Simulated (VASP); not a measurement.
Crystal: Cd16Te13Se3.

```
CELL_PARAMETERS angstrom
12.82303 0.00000 0.00000
0.00000 12.82303 0.00000
0.00000 0.00000 12.82303
ATOMIC_POSITIONS crystal
Cd 0.00032 0.99825 0.00310
Cd 0.99883 0.00327 0.50046
Cd 0.00168 0.50175 0.00015
Cd 0.00193 0.50244 0.49709
Cd 0.49898 0.00012 0.00084
Cd 0.50061 0.99930 0.50049
Cd 0.50032 0.49850 0.00243
Cd 0.50014 0.49951 0.50024
Cd 0.25232 0.24844 0.00125
Cd 0.25202 0.24672 0.50073
Cd 0.25294 0.74954 0.99980
Cd 0.25072 0.74861 0.50185
Cd 0.75172 0.24690 0.00216
Cd 0.74891 0.25017 0.50114
Cd 0.75109 0.75155 0.99767
Cd 0.74933 0.75138 0.50014
Cd 0.24710 0.00072 0.24796
Cd 0.24978 0.00092 0.74966
Cd 0.25006 0.50208 0.25207
Cd 0.24778 0.49890 0.74897
Cd 0.74833 0.99812 0.24709
Cd 0.75091 0.99892 0.74784
Cd 0.74962 0.49819 0.24893
Cd 0.75055 0.49962 0.74963
Cd 0.99984 0.25065 0.24986
Cd 0.00205 0.25158 0.75091
Cd 0.99993 0.75239 0.25086
Cd 0.00028 0.75069 0.74820
Cd 0.49881 0.24883 0.24852
Cd 0.49914 0.25151 0.75136
Cd 0.50268 0.75105 0.24862
Cd 0.49873 0.74877 0.74869
Te 0.12435 0.12628 0.12736
Te 0.12269 0.12545 0.62662
Te 0.12639 0.62308 0.62693
Te 0.62510 0.12776 0.12547
Te 0.62560 0.12438 0.62431
Te 0.62648 0.62518 0.12379
Te 0.37738 0.37505 0.12508
Te 0.37271 0.37324 0.62163
Te 0.37277 0.87505 0.62610
Te 0.87608 0.37643 0.12329
Te 0.87616 0.37981 0.62317
Te 0.87604 0.87419 0.12405
Te 0.87273 0.87327 0.62423
Te 0.37603 0.12655 0.37758
Te 0.37610 0.12667 0.87640
Te 0.37314 0.62112 0.37482
Te 0.87317 0.12603 0.37305
Te 0.87482 0.12547 0.87385
Te 0.87220 0.62400 0.37750
Te 0.87234 0.62639 0.87686
Te 0.12173 0.37634 0.87648
Te 0.12598 0.87424 0.37394
Te 0.12269 0.87459 0.87535
Te 0.62768 0.37775 0.37461
Te 0.62124 0.37134 0.87600
Te 0.62615 0.87471 0.87503
Se 0.12378 0.62235 0.12427
Se 0.62418 0.62419 0.62336
Se 0.37673 0.87344 0.12265
Se 0.37405 0.62518 0.87513
Se 0.12364 0.37444 0.37565
Se 0.62557 0.87260 0.37660
```

* Program: VASP 6.6.1
* Task: relaxation of volume and atoms at fixed shape
* Functional: PBEsol
* Potentials or basis: VASP PAW PBE potentials, release 64 (Cd, Te, Se)
* Cutoff: 500 eV
* k mesh: 1 × 1 × 1, shifted
* Occupations: fermi-dirac, width 0.05 eV
* Spin: no spin polarisation

At the start: pressure 0.5 GPa; volume 32.95 Å³/atom.

Q: Where does the relaxation end?

A: Over 11 steps the energy falls by 18.5 meV/atom and the volume is 33.15 Å³/atom (+0.6 %); space group P1 (No. 1, to 0.1 Å) before and after.

Step by step:
| step | energy change (eV) | largest force (eV/Å) | pressure (GPa) | volume (Å³) |
| --- | --- | --- | --- | --- |
| 1 | 0.0000 | 0.9364 | 0.48 | 2108.49 |
| 2 | -0.5314 | 0.5800 | -0.23 | 2138.61 |
| 3 | -0.7055 | 0.3762 | -0.83 | 2167.91 |
| 4 | -0.9938 | 0.2531 | 0.01 | 2121.68 |
| 5 | -1.0032 | 0.2539 | 0.21 | 2111.50 |
| 6 | -1.0994 | 0.1720 | 0.11 | 2114.98 |
| 7 | -1.1482 | 0.1830 | -0.02 | 2119.85 |
| 8 | -1.1707 | 0.1104 | 0.00 | 2118.56 |
| 9 | -1.1783 | 0.0583 | 0.02 | 2117.23 |
| 10 | -1.1840 | 0.0362 | -0.03 | 2119.64 |
| 11 | -1.1853 | 0.0280 | -0.06 | 2121.29 |

Final structure:
```
Cd Te Se
1.0
    12.84892    0.00000    0.00000
     0.00000   12.84892    0.00000
     0.00000    0.00000   12.84892
Cd Te Se
32 26 6
Cartesian
  0.0177 12.8423 0.0318
  12.8377 12.8423 6.3942
  0.0904 6.5422 0.0785
  0.0808 6.3780 6.3369
  6.3427 12.7412 0.0814
  6.4895 12.7585 6.3581
  6.3421 6.5130 12.7939
  6.4791 6.5213 6.4862
  3.2182 3.2181 0.0194
  3.1571 3.2789 6.3408
  3.3146 9.5493 0.0827
  3.2299 9.6281 6.4248
  9.6414 3.2154 0.0134
  9.6489 3.2192 6.4366
  9.6342 9.6521 12.8366
  9.4778 9.6190 6.4178
  3.3005 12.7573 3.1209
  3.2183 12.8333 9.6387
  3.0802 6.4484 3.2238
  3.2997 6.4996 9.7302
  9.5636 12.7526 3.2946
  9.6173 12.8273 9.6382
  9.6302 6.4443 3.1916
  9.5619 6.5047 9.5525
  0.0690 3.2836 3.2943
  12.8475 3.2700 9.6435
  0.0799 9.5513 3.1501
  0.0013 9.6343 9.6261
  6.4073 3.2353 3.2214
  6.4079 3.2112 9.6236
  6.4120 9.7709 3.2139
  6.4078 9.4771 9.6492
  1.6237 1.6072 1.6488
  1.5981 1.6249 8.0103
  1.6279 7.9961 8.0304
  8.0043 1.5558 1.6233
  8.0161 1.5832 8.0029
  7.9815 8.0740 1.6036
  4.7798 4.8773 1.6197
  4.8027 4.8544 8.0121
  4.8630 11.1984 8.0409
  11.2932 4.8421 1.6096
  11.2437 4.8690 8.0032
  11.2415 11.2150 1.6390
  11.1948 11.2061 7.9856
  4.8101 1.5639 4.8067
  4.8241 1.5801 11.2717
  4.8232 8.0366 4.7748
  11.2232 1.6077 4.7878
  11.2507 1.5924 11.2328
  11.2335 8.0479 4.8270
  11.2341 8.0132 11.2363
  1.6230 4.8672 11.2739
  1.6286 11.2227 4.7767
  1.6537 11.1785 11.2999
  8.0238 4.8464 4.8393
  8.0066 4.8586 11.2316
  7.9656 11.2012 11.2258
  1.6647 8.0450 1.6059
  7.9997 8.0563 8.0297
  4.8112 11.1756 1.5992
  4.8097 8.0575 11.2637
  1.6155 4.8385 4.7927
  8.0017 11.1965 4.8149
```

Caveat: the PAW data sets were made with another functional, which shifts forces and pressure a little.

Timing: the PBEsol cell relaxation behind this (64 atoms in its input) needed 35 min of wall time on 4 MPI ranks of Intel Xeon 6975P-C (Granite Rapids). Command: `mpirun -np 4 vasp_std > vasp.out`. The host was shared with other jobs.
